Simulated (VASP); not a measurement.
A run of VASP 6.6.1 is set up as follows.

Contents of INCAR:

```
SYSTEM = Lu
PREC = Accurate
ENCUT = 520
EDIFF = 1E-6
ISMEAR = -4
SIGMA = 0.1
LREAL = .FALSE.
LASPH = .TRUE.
NELM = 150
ALGO = Normal
ISIF = 2
LWAVE = .FALSE.
LCHARG = .FALSE.
MAGMOM = 0 0 0
LORBIT = 11
LSORBIT = .TRUE.
GGA_COMPAT = .FALSE.
LORBMOM = .TRUE.
GGA = PE
NBANDS = 36
```

KPOINTS

```
Automatic mesh
0
G
  15 15 15
  0 0 0
```

The input POSCAR:

```
Lu
1.0
   -1.9499657094      1.9499657094      1.9499657094
    1.9499657094     -1.9499657094      1.9499657094
    1.9499657094      1.9499657094     -1.9499657094
Lu
1
Direct
    0.0000000000      0.0000000000      0.0000000000
```

Potentials or basis: VASP PAW PBE potentials, release 64 (Lu).

Launch:

```sh
$ cat potpaw_PBE.64/Lu/POTCAR > POTCAR
$ mpirun -np 1 vasp_ncl > vasp.out
```

(1) Estimate the net moment.

(2) Predict the pressure.

Results:

(1) 0.00 μB per cell.

(2) -0.4 GPa.

The PBE single point with spin-orbit coupling behind this took 6.1 min on one MPI rank of Intel Xeon 6975P-C (Granite Rapids). The host was shared, so the time is rough.
